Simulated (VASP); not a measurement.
# GaAs (P1) in VASP: a series of runs, part 3 of 3

VASP 6.6.1. Earlier steps stand in the parts before.

## Step 4: Single point, r2SCAN

Input file POSCAR:

```
GaAs
1.0
    6.6573374308      0.0000000000      0.0000000000
    0.0000000000      6.6573374308      0.0000000000
    0.0000000000      0.0000000000      6.6573374308
Ga As
8 8
Direct
   -0.0285243165     -0.0112830393      0.0099162767
    0.0042562061     -0.0223922854      0.4813278632
    0.0260176087      0.5086589098     -0.0045782567
    0.0088897402      0.5075036432      0.4743905552
    0.4833719236     -0.0274304858      0.0149175254
    0.4906763453      0.0068398215      0.5048835266
    0.4933098306      0.4988226952     -0.0042769351
    0.5032762775      0.5069800104      0.5180096451
    0.2467146989      0.2669304386      0.2526472509
    0.2276147207      0.2426802031      0.7354268956
    0.2649311408      0.7593825689      0.2489819717
    0.2552015754      0.7217938177      0.7610731847
    0.7274920417      0.2618875817      0.2463336157
    0.7733414527      0.2703753593      0.7639929706
    0.7532817815      0.7442529467      0.2422804938
    0.7688497171      0.7627565904      0.7542978033
```

Input file INCAR.step1:

```
PREC     = Accurate       # precision mode
ENCUT    = 520            # plane-wave cutoff, eV
ISMEAR   = -1             # smearing method
SIGMA    = 0.086          # smearing width, eV
LREAL    = Auto         
LASPH    = True           # aspherical terms in the spheres
NELM     = 80             # most SCF steps
NBANDS   = 86             # bands
GGA      = PE             # functional
ALGO     = Normal         # electronic algorithm
EDIFF    = 1E-4           # SCF threshold, eV
LWAVE    = True           # write WAVECAR
LCHARG   = False          # write CHGCAR
```

Input file INCAR.step2:

```
PREC     = Accurate       # precision mode
ENCUT    = 520            # plane-wave cutoff, eV
EDIFF    = 1E-6           # SCF threshold, eV
ISMEAR   = -1             # smearing method
SIGMA    = 0.086          # smearing width, eV
LREAL    = Auto         
LASPH    = True           # aspherical terms in the spheres
NELM     = 80             # most SCF steps
ALGO     = Normal         # electronic algorithm
ISIF     = 2              # what is computed and relaxed
LWAVE    = False          # write WAVECAR
LCHARG   = False          # write CHGCAR
METAGGA  = R2SCAN         # meta-GGA
LMIXTAU  = True         
NBANDS   = 86             # bands
ISTART   = 1
```

Input file KPOINTS:

```
regular mesh
0
Gamma
  2 2 2
```

Potentials or basis: VASP PAW PBE potentials, release 64 (Ga_d, As).

Command:

```bash
$ cat potpaw_PBE.64/Ga_d/POTCAR potpaw_PBE.64/As/POTCAR > POTCAR
$ cp INCAR.step1 INCAR
$ mpirun -np 1 vasp_std > vasp.out
$ cp INCAR.step2 INCAR
$ mpirun -np 1 vasp_std > vasp.out
```

OUTCAR:

```text
PREC = Accurate
   ENCUT = 520
   EDIFF = 1E-6
   ISMEAR = -1
   LREAL = Auto
   LASPH = True
   NELM = 80
   ISIF = 2
   METAGGA = R2SCAN
   ISTART = 1

 ion  position               nearest neighbor table
   1  0.971  0.989  0.010-  16 2.64  15 2.67  14 2.82  13 2.90
   2  0.004  0.978  0.481-  11 2.74  15 2.78  16 2.79  10 2.86
   3  0.026  0.509  0.995-  12 2.60   9 2.77  14 2.78  10 2.82  11 2.86  16 2.89  15 2.91
   4  0.009  0.508  0.474-   9 2.69  15 2.79  11 2.82  10 2.87  12 2.89  13 2.91
   5  0.483  0.973  0.015-  11 2.56  15 2.80  12 2.82
   6  0.491  0.007  0.505-  11 2.81  10 2.81  13 2.89   9 2.91
   7  0.493  0.499  0.996-  12 2.68  13 2.78   9 2.83  11 2.86  14 2.86  15 2.89
   8  0.503  0.507  0.518-  12 2.72  13 2.86  14 2.90  16 2.92
   9  0.247  0.267  0.253-   4 2.69   3 2.77   7 2.83   6 2.91
  10  0.228  0.243  0.735-   6 2.81   3 2.82   2 2.86   4 2.87
  11  0.265  0.759  0.249-   5 2.56   2 2.74   6 2.81   4 2.82   7 2.86   3 2.86
  12  0.255  0.722  0.761-   3 2.60   7 2.68   8 2.72   5 2.82   4 2.89
  13  0.727  0.262  0.246-   7 2.78   8 2.86   6 2.89   1 2.90   4 2.91
  14  0.773  0.270  0.764-   3 2.78   1 2.82   7 2.86   8 2.90
  15  0.753  0.744  0.242-   1 2.67   2 2.78   4 2.79   5 2.80   7 2.89   3 2.91
  16  0.769  0.763  0.754-   1 2.64   2 2.79   3 2.89   8 2.92

  LATTYP: Found a simple cubic cell.
 ALAT       =     6.6573374308

  Lattice vectors:

 A1 = (   6.6573374308,   0.0000000000,   0.0000000000)
 A2 = (   0.0000000000,   6.6573374308,   0.0000000000)
 A3 = (   0.0000000000,   0.0000000000,   6.6573374308)

Analysis of symmetry for initial positions (statically):
=====================================================================
 Subroutine PRICEL returns:
 Original cell was already a primitive cell.

 Routine SETGRP: Setting up the symmetry group for a
 simple cubic supercell.

 Subroutine GETGRP returns: Found  1 space group operations
 (whereof  1 operations were pure point group operations)
 out of a pool of 48 trial point group operations.

The static configuration has the point symmetry C_1 .

Analysis of symmetry for dynamics (positions and initial velocities):
=====================================================================
 Subroutine PRICEL returns:
 Original cell was already a primitive cell.

 Routine SETGRP: Setting up the symmetry group for a
 simple cubic supercell.

 Subroutine GETGRP returns: Found  1 space group operations
 (whereof  1 operations were pure point group operations)
 out of a pool of 48 trial point group operations.

The dynamic configuration has the point symmetry C_1 .

 Subroutine INISYM returns: Found  1 space group operations
 (whereof  1 operations are pure point group operations),
 and found     1 'primitive' translations

----------------------------------------------------------------------------------------

                                     Primitive cell

  volume of cell :     295.0541

  direct lattice vectors                    reciprocal lattice vectors
     6.657337431  0.000000000  0.000000000     0.150210202  0.000000000  0.000000000
     0.000000000  6.657337431  0.000000000     0.000000000  0.150210202  0.000000000
     0.000000000  0.000000000  6.657337431     0.000000000  0.000000000  0.150210202

  length of vectors
[... 72 lines left out ...]
  0.000000  0.500000  0.500000      1.000000
  0.500000  0.000000  0.500000      1.000000
  0.500000  0.500000  0.500000      1.000000
   k-points           NKPTS =      8   k-points in BZ     NKDIM =      8   number of bands    NBANDS=     86
   number of dos      NEDOS =    301   number of ions     NIONS =     16
   total plane-waves  NPLWV = 125000
   dimension x,y,z NGX =    50 NGY =   50 NGZ =   50
   dimension x,y,z NGXF=   100 NGYF=  100 NGZF=  100
   ions per type =               8   8
   NGX,Y,Z   is equivalent  to a cutoff of  12.49, 12.49, 12.49 a.u.
   NGXF,Y,Z  is equivalent  to a cutoff of  24.97, 24.97, 24.97 a.u.
 SYSTEM =  unknown system
   PREC   = accura    normal or accurate (medium, high low for compatibility)
   ISTART =      1    job   : 0-new  1-cont  2-samecut
   ICHARG =      0    charge: 1-file 2-atom 10-const
   ISPIN  =      1    spin polarized calculation?
   LNONCOLLINEAR =      F non collinear calculations
   LSORBIT =      F    spin-orbit coupling
   LASPH  =      T    aspherical Exc in radial PAW
   ENCUT  =  520.0 eV  38.22 Ry    6.18 a.u.  12.38 12.38 12.38*2*pi/ulx,y,z
   NELM   =     80;   NELMIN=  2; NELMDL=  0     # of ELM steps
   EDIFF  = 0.1E-05   stopping-criterion for ELM
   LREAL  =      T    real-space projection
   EDIFFG = 0.1E-04   stopping-criterion for IOM
   NSW    =      0    number of steps for IOM
   IBRION =     -1    ionic relax: 0-MD 1-quasi-New 2-CG
   NFREE  =      0    steps in history (QN), initial steepest desc. (CG)
   ISIF   =      2    stress and relaxation
   ISYM   =      2    0-nonsym 1-usesym 2-fastsym
   POTIM  = 0.5000    time-step for ionic-motion
   TEBEG  =    0.0;   TEEND  =   0.0 temperature during run
   PSTRESS=    0.0 pullay stress
   NELECT =     144.0000    total number of electrons
   NUPDOWN=      -1.0000    fix difference up-down
   EMIN   =  10.00;   EMAX   =-10.00  energy-range for DOS
   EFERMI =   0.00;   METHOD = LEGACY
   ISMEAR =    -1;   SIGMA  =   0.09  broadening in eV -4-tet -1-fermi 0-gaus
   EFERMI_NEDOS =   21; number of points for ismear=-14 and -15
   IALGO  =     38    algorithm
   IMIX   =      4    mixing-type and parameters
     AMIX     =   0.40;   BMIX     =  1.00
     AMIX_MAG =   1.60;   BMIX_MAG =  1.00
  volume/ion in A,a.u.               =      18.44       124.45
  Fermi-wavevector in a.u.,A,eV,Ry     =   1.288927  2.435719 22.603816  1.661334
  Thomas-Fermi vector in A             =   2.420851
   LORBIT       =      0    0 simple, 1 ext, 2 COOP (PROOUT), +10 PAW based schemes
   METAGGA = R2SCAN    functional components
   LHFCALC =     F    Hartree Fock is set to
   AEXX    =    0.0000 exact exchange contribution
   IVDW    =     0    specifies the selected vdW correction
   LEPSILON=     F    determine dielectric tensor
   LRPA    =     F    only Hartree local field effects (RPA)
 non-spin polarized calculation
  energy-cutoff  :      520.00
  volume of cell :      295.05
 maximum number of plane-waves:      8025
 NGX is ok and might be reduce to    50
   NGX = 25   NGY = 25   NGZ = 25

 number of electron     144.0000000 magnetization

 Free energy of the ion-electron system (eV)
  ---------------------------------------------------
  ext. energy  EPLUGINS =         0.00000000
  ---------------------------------------------------
  free energy    TOTEN  =      -204.85092661 eV

  energy without entropy =     -204.71174433  energy(sigma->0) =     -204.78133547

 E-fermi :   6.0973     XC(G=0): -11.8192

 val. band max:        6.0508977189   @ k =   0.5000   0.0000   0.0000
 cond. band min:       6.0991291957   @ k =   0.0000   0.0000   0.5000
 fundamental gap:      0.0482314768
 Fermi energy:         6.0972871689

 k-point     1 :       0.0000    0.0000    0.0000
  band No.  band energies     occupation
      1      -9.4569      2.00000
      2      -9.4466      2.00000
      3      -9.4451      2.00000
      4      -9.3558      2.00000
      5      -9.3536      2.00000
      6      -9.3478      2.00000
[... 685 lines left out ...]
     83      10.1285      0.00000
     84      10.1364      0.00000
 [bands above 84 left out]

------------------------ aborting loop because EDIFF is reached ----------------------------------------

  FORCE on cell =-STRESS in cart. coord.  units (eV):
  Direction    XX          YY          ZZ          XY          YZ          ZX
  --------------------------------------------------------------------------------------
  -------------------------------------------------------------------------------------
  Total        2.4040043      1.8160444      2.9542794      0.2130533     -0.7790879     -0.4992391
  in kB       13.0540152      9.8613264     16.0420713      1.1569035     -4.2305353     -2.7109247
  external PRESSURE =      12.9858043 kB  Pullay stress =       0.0000000 kB

 VOLUME and BASIS-vectors are now :
 -----------------------------------------------------------------------------
  energy-cutoff  :      520.00
  volume of cell :      295.05
      direct lattice vectors                 reciprocal lattice vectors
     6.657337431  0.000000000  0.000000000     0.150210202  0.000000000  0.000000000
     0.000000000  6.657337431  0.000000000     0.000000000  0.150210202  0.000000000
     0.000000000  0.000000000  6.657337431     0.000000000  0.000000000  0.150210202

 POSITION                                       TOTAL-FORCE (eV/Angst)
 -----------------------------------------------------------------------------------
      6.46744      6.58222      0.06602         0.329500      0.493438     -0.027829
      0.02834      6.50826      3.20436        -0.036540      0.233958      0.206895
      0.17321      3.38631      6.62686        -0.356649     -0.157357      0.176039
      0.05918      3.37862      3.15818        -0.193000     -0.119818      0.165732
      3.21797      6.47472      0.09931         0.055093      0.506803     -0.509492
      3.26660      0.04553      3.36118         0.209644      0.089652      0.206567
[... 8 lines left out ...]
      5.01485      4.95474      1.61294         0.056996     -0.609097      0.104499
      5.11849      5.07793      5.02161        -0.239409      0.182436     -0.366901
 -----------------------------------------------------------------------------------
    total drift:                               -0.029342      0.062248      0.016046

  FREE ENERGIE OF THE ION-ELECTRON SYSTEM (eV)
  ---------------------------------------------------
  free  energy   TOTEN  =      -204.8509266120 eV

  energy  without entropy=     -204.7117443339  energy(sigma->0) =     -204.78133547
```

Run time: 11 min. Hardware: 1 thread of Intel Xeon Platinum 8488C (Sapphire Rapids), shared host; peak memory 0.42 GiB.

What came out:

* Free energy: -204.8509 eV
* Pressure: 1.3 GPa
* Largest force: 0.721 eV/Å
* Band gap on the k mesh: zero (band 72 reaches 7.25 eV, above the bottom of band 73 at 6.10 eV)

Forces on the atoms (eV/Å):
```
Ga   0.330  0.493 -0.028
Ga  -0.037  0.234  0.207
Ga  -0.357 -0.157  0.176
Ga  -0.193 -0.120  0.166
Ga   0.055  0.507 -0.509
Ga   0.210  0.090  0.207
Ga   0.335 -0.335  0.059
Ga   0.154 -0.016 -0.079
As  -0.239  0.093 -0.406
As   0.252 -0.553  0.102
As  -0.241  0.051  0.457
As   0.100  0.097 -0.219
As   0.029 -0.155  0.158
As  -0.216  0.199 -0.029
As   0.057 -0.609  0.104
As  -0.239  0.182 -0.367
```

Levels at points of the mesh, in eV from the Fermi level:
```
           k point  band 68  band 69  band 70  band 71  band 72  band 73  band 74  band 75  band 76  band 77
(0.00, 0.00, 0.00)    -0.95    -0.61    -0.58    -0.33     1.15     1.20     1.25     1.30     1.42     1.53
(0.50, 0.00, 0.00)    -0.93    -0.81    -0.49    -0.22    -0.05     0.05     0.09     0.70     1.00     1.57
(0.00, 0.50, 0.00)    -0.93    -0.80    -0.54    -0.27    -0.26     0.11     0.21     0.67     1.04     1.55
(0.00, 0.00, 0.50)    -0.96    -0.69    -0.41    -0.19    -0.11     0.00     0.09     0.74     0.91     1.63
(0.50, 0.50, 0.00)    -1.19    -1.10    -0.96    -0.86    -0.76     0.16     0.41     0.60     0.81     1.11
(0.00, 0.50, 0.50)    -1.31    -1.11    -0.93    -0.85    -0.71     0.29     0.41     0.66     0.71     1.02
(0.50, 0.00, 0.50)    -1.17    -1.03    -0.94    -0.86    -0.68     0.29     0.42     0.51     0.88     1.27
(0.50, 0.50, 0.50)    -2.86    -2.74    -2.71    -2.61    -2.19     1.46     1.51     1.59     1.62     1.69
```

Caveat: the k points lie up to 0.47 Å⁻¹ apart; the PAW data sets were made with another functional, which shifts forces and pressure a little.
